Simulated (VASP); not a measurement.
# Ti2Sb3IrRh (P1) in VASP: single point with RPBE

Aim: the single point of Ti2Sb3IrRh with RPBE.

Everything below comes from runs of VASP 6.6.1. Logs are shortened: lines on timing, memory, paths and dates and some standing lists are left out, and cuts for length are marked.

## 1. The cell of the first run

The typed cell holds 7 atoms: a = 4.086 Å, b = 4.125 Å, c = 9.075 Å, α = 90.28°, β = 89.83°, γ = 90.19°.

## 2. Single point, RPBE

The input, POSCAR:

```
Ti2Sb3IrRh
1.0
    4.0857800000     -0.0067150000      0.0060230000
   -0.0067150000      4.1251560000     -0.0101560000
    0.0132700000     -0.0223740000      9.0754460000
Sb Ti Rh Ir
3 2 1 1
Direct
    0.0078200000      0.5313310000      0.3874200000
    0.5076070000      0.0023250000      0.6054530000
    0.5154240000      0.5162470000      0.0061890000
    0.9992080000      0.4719580000      0.7419120000
    0.4558050000      0.0360970000      0.2667300000
    0.0257220000      0.9739850000      0.9726540000
    0.5413120000      0.0222660000      0.8734170000
```

The input, INCAR.step1:

```
  ALGO = Normal
  EDIFF = 1E-6
  ENCUT = 400
  GGA = RP
  GGA_COMPAT = F
  ISIF = 2
  ISMEAR = 1
  LASPH = T
  LCHARG = T
  LMAXMIX = 4
  LORBIT = 11
  LREAL = F
  LWAVE = F
  NBANDS = 40
  NEDOS = 2001
  NELM = 120
  PREC = Accurate
  SIGMA = 0.0138
```

The input, KPOINTS.step1:

```
Automatic mesh
0
Gamma
  5 4 2
  0.5 0 0.5
```

The input, INCAR.step2:

```
  ALGO = Normal
  EDIFF = 1E-6
  ENCUT = 400
  GGA = RP
  GGA_COMPAT = F
  ICHARG = 11
  ISIF = 2
  ISMEAR = -5
  LASPH = T
  LCHARG = F
  LMAXMIX = 4
  LORBIT = 11
  LREAL = F
  LWAVE = F
  NBANDS = 40
  NEDOS = 2001
  NELM = 120
  PREC = Accurate
  SIGMA = 0.0138
```

The input, KPOINTS.step2:

```
k-points
0
Gamma
  8 6 3
```

Potentials or basis: VASP PAW PBE potentials, release 64 (Sb, Ti_sv, Rh_pv, Ir).

Started as:

```sh
$ cat potpaw_PBE.64/Sb/POTCAR potpaw_PBE.64/Ti_sv/POTCAR potpaw_PBE.64/Rh_pv/POTCAR potpaw_PBE.64/Ir/POTCAR > POTCAR
$ cp INCAR.step1 INCAR
$ cp KPOINTS.step1 KPOINTS
$ mpirun -np 1 vasp_std > vasp.out
$ cp INCAR.step2 INCAR
$ cp KPOINTS.step2 KPOINTS
$ mpirun -np 1 vasp_std > vasp.out
```

OUTCAR:

```text
EDIFF = 1E-6
   ENCUT = 400
   GGA = RP
   ICHARG = 11
   ISIF = 2
   ISMEAR = -5
   LASPH = T
   LORBIT = 11
   LREAL = F
   NELM = 120
   PREC = Accurate

 ion  position               nearest neighbor table
   1  0.008  0.531  0.387-   5 2.95   5 2.98   4 3.23   5 3.23   5 3.27   2 3.44   2 3.44   2 3.58
                             2 3.60
   2  0.508  0.002  0.605-   7 2.44   4 3.05   5 3.09   4 3.10   4 3.23   4 3.26   1 3.44   1 3.44
                             1 3.58   1 3.60
   3  0.515  0.516  0.006-   7 2.36   7 2.42   6 2.77   6 2.83   6 3.01   6 3.08   5 3.10   4 3.11
                             5 3.19   4 3.20
   4  0.999  0.472  0.742-   7 2.89   6 2.94   6 2.94   2 3.05   2 3.10   3 3.11   7 3.14   3 3.20
                             1 3.23   2 3.23   2 3.26
   5  0.456  0.036  0.267-   1 2.95   1 2.98   2 3.09   3 3.10   3 3.19   1 3.23   1 3.27
   6  0.026  0.974  0.973-   7 2.19   7 2.30   3 2.77   3 2.83   4 2.94   4 2.94   3 3.01   3 3.08

   7  0.541  0.022  0.873-   6 2.19   6 2.30   3 2.36   3 2.42   2 2.44   4 2.89   4 3.14

  LATTYP: Found a triclinic cell.
 ALAT       =     4.1251739672
 B/A-ratio  =     2.9659275018
 C/A-ratio  =     0.9904527639
 COS(alpha) =     0.0000273109
 COS(beta)  =     0.0032749293
 COS(gamma) =     0.6706686769

  Lattice vectors:

 A1 = (   0.0067150000,  -4.1251560000,   0.0101560000)
 A2 = (   0.0001600000,  -8.2279380000,  -9.0551340000)
 A3 = (   4.0857800000,  -0.0067150000,   0.0060230000)

Analysis of symmetry for initial positions (statically):
=====================================================================
 Subroutine PRICEL returns:
 Original cell was already a primitive cell.

 Routine SETGRP: Setting up the symmetry group for a
 triclinic supercell.

 Subroutine GETGRP returns: Found  1 space group operations
 (whereof  1 operations were pure point group operations)
 out of a pool of  2 trial point group operations.

The static configuration has the point symmetry C_1 .

Analysis of symmetry for dynamics (positions and initial velocities):
=====================================================================
 Subroutine PRICEL returns:
 Original cell was already a primitive cell.

 Routine SETGRP: Setting up the symmetry group for a
 triclinic supercell.

 Subroutine GETGRP returns: Found  1 space group operations
[... 127 lines left out ...]
   NUPDOWN=      -1.0000    fix difference up-down
   EMIN   =  10.00;   EMAX   =-10.00  energy-range for DOS
   EFERMI =   0.00;   METHOD = LEGACY
   ISMEAR =    -5;   SIGMA  =   0.01  broadening in eV -4-tet -1-fermi 0-gaus
   EFERMI_NEDOS =   21; number of points for ismear=-14 and -15
   IALGO  =     38    algorithm
   IMIX   =      4    mixing-type and parameters
     AMIX     =   0.40;   BMIX     =  1.00
     AMIX_MAG =   1.60;   BMIX_MAG =  1.00
  volume/ion in A,a.u.               =      21.85       147.46
  Fermi-wavevector in a.u.,A,eV,Ry     =   1.218042  2.301765 20.185951  1.483626
  Thomas-Fermi vector in A             =   2.353342
   LORBIT       =     11    0 simple, 1 ext, 2 COOP (PROOUT), +10 PAW based schemes
   GGA     = RP    functional components
   LHFCALC =     F    Hartree Fock is set to
   AEXX    =    0.0000 exact exchange contribution
   IVDW    =     0    specifies the selected vdW correction
   LEPSILON=     F    determine dielectric tensor
   LRPA    =     F    only Hartree local field effects (RPA)
 non-spin polarized calculation
 Fermi weights with tetrahedron method with Bloechl corrections
  energy-cutoff  :      400.00
  volume of cell :      152.96
 maximum number of plane-waves:      2799

 number of electron      62.9999983 magnetization

 Free energy of the ion-electron system (eV)
  ---------------------------------------------------
  ext. energy  EPLUGINS =         0.00000000
  ---------------------------------------------------
  free energy    TOTEN  =       -38.56246650 eV

  energy without entropy =      -38.56246650  energy(sigma->0) =      -38.56246650

 E-fermi :   8.3232     XC(G=0): -10.7581

 val. band max:        8.3442750177   @ k =   0.2500  -0.0000   0.3333
 cond. band min:       8.2358631772   @ k =   0.2500   0.5000   0.0000
 fundamental gap:     -0.1084118405
 Fermi energy:         8.3231750590

 k-point     1 :       0.0000    0.0000    0.0000
  band No.  band energies     occupation
      1     -49.5117      2.00000
      2     -49.4556      2.00000
      3     -38.6031      2.00000
      4     -38.0810      2.00000
      5     -37.8605      2.00000
      6     -25.7420      2.00000
[... 1021 lines left out ...]
     39       9.8089      0.00000
     40       9.8892      0.00000

 [... further k-points ...]

------------------------ aborting loop because EDIFF is reached ----------------------------------------

  FORCE on cell =-STRESS in cart. coord.  units (eV):
  Direction    XX          YY          ZZ          XY          YZ          ZX
  --------------------------------------------------------------------------------------
  -------------------------------------------------------------------------------------
  Total       18.0341052      7.3563188      7.2575887     -0.5550556     -0.1261789      1.6760249
  in kB      188.8976595     77.0535265     76.0193815     -5.8139127     -1.3216565     17.5554697
  external PRESSURE =     113.9901892 kB  Pullay stress =       0.0000000 kB

 VOLUME and BASIS-vectors are now :
 -----------------------------------------------------------------------------
  energy-cutoff  :      400.00
  volume of cell :      152.96
      direct lattice vectors                 reciprocal lattice vectors
     4.085780000 -0.006715000  0.006023000     0.244752488  0.000397534 -0.000356894
    -0.006715000  4.125156000 -0.010156000     0.000397534  0.242417192  0.000597058
     0.013270000 -0.022374000  9.075446000    -0.000161987  0.000271016  0.110188327

 POSITION                                       TOTAL-FORCE (eV/Angst)
 -----------------------------------------------------------------------------------
      0.03352      2.18310      3.51066        -0.280834     -0.123373     -0.159326
      2.08199     -0.00736      5.49779        -0.277814     -0.184946     -2.802180
      2.10252      2.12600      0.05403        -0.542814      0.530578      4.868315
      4.08922      1.92359      6.73441         0.286496      0.494866     -0.269641
      1.86562      0.13988      2.42307         0.464860     -0.195874     -0.324712
      0.11146      3.99591      8.81753         2.378835     -1.270032      5.176959
      2.22312      0.06867      7.92968        -2.028729      0.748781     -6.489415
 -----------------------------------------------------------------------------------
    total drift:                                0.006811     -0.002187     -0.030166

  FREE ENERGIE OF THE ION-ELECTRON SYSTEM (eV)
  ---------------------------------------------------
  free  energy   TOTEN  =       -38.5624664977 eV

  energy  without entropy=      -38.5624664977  energy(sigma->0) =      -38.56246650

 total charge

# of ion       s       p       d       tot
------------------------------------------
    1        1.157   1.195   0.028   2.380
    2        1.151   1.247   0.057   2.454
    3        1.111   1.310   0.118   2.539
    4        2.136   6.062   1.813  10.012
    5        2.126   6.035   1.856  10.017
    6        0.461   6.304   7.360  14.124
    7        0.819   0.864   7.470   9.154
--------------------------------------------------
tot          8.962  23.017  18.701  50.680
```

OUTCAR.step1:

```text
EDIFF = 1E-6
   ENCUT = 400
   GGA = RP
   ISIF = 2
   ISMEAR = 1
   LASPH = T
   LORBIT = 11
   LREAL = F
[... 1110 lines left out ...]
  ---------------------------------------------------
  free  energy   TOTEN  =       -38.5379292095 eV

  energy  without entropy=      -38.5377341373  energy(sigma->0) =      -38.53786419

 total charge

# of ion       s       p       d       tot
------------------------------------------
    1        1.156   1.185   0.027   2.369
    2        1.150   1.239   0.057   2.446
    3        1.112   1.322   0.117   2.551
    4        2.136   6.063   1.834  10.033
    5        2.127   6.035   1.835   9.997
    6        0.461   6.305   7.365  14.131
    7        0.819   0.870   7.470   9.160
--------------------------------------------------
tot          8.961  23.019  18.706  50.686
```

OSZICAR.step1:

```text
N       E                     dE             d eps       ncg     rms          rms(c)
DAV:   1     0.618324922546E+03    0.61832E+03   -0.25244E+04  1672   0.130E+03
DAV:   2     0.202889573330E+02   -0.59804E+03   -0.57303E+03  1696   0.433E+02
[... 12 lines left out ...]
DAV:  15    -0.385391393741E+02   -0.12016E-03   -0.16345E-02  2160   0.744E-01    0.337E-01
DAV:  16    -0.385380472176E+02    0.10922E-02   -0.58285E-03  2192   0.430E-01    0.144E-01
DAV:  17    -0.385380332442E+02    0.13973E-04   -0.58513E-04  2328   0.133E-01    0.104E-01
DAV:  18    -0.385379314461E+02    0.10180E-03   -0.47849E-04  2192   0.124E-01    0.242E-02
DAV:  19    -0.385379321102E+02   -0.66414E-06   -0.43076E-05  2344   0.358E-02    0.172E-02
DAV:  20    -0.385379295274E+02    0.25829E-05   -0.73638E-06  1672   0.151E-02    0.516E-03
DAV:  21    -0.385379292095E+02    0.31788E-06   -0.65245E-07  1080   0.613E-03
   1 F= -.38537929E+02 E0= -.38537864E+02  d E =-.195072E-03
```

Wall time 7 min (1 thread of Intel Xeon (Emerald Rapids), shared host); peak memory 0.43 GiB.

Results:

- Valence electrons inside the program's atomic spheres: Sb 2.38, 2.45, 2.54; Ti 10.01, 10.02; Rh 14.12; Ir 9.15

Caveat: the k points lie up to 0.38 Å⁻¹ apart; the PAW data sets were made with another functional, which shifts forces and pressure a little; spin-orbit coupling is left out, which moves the levels of the heavy elements; an odd number of electrons without spin polarisation forces a metal; a magnetic or distorted state may lie lower.
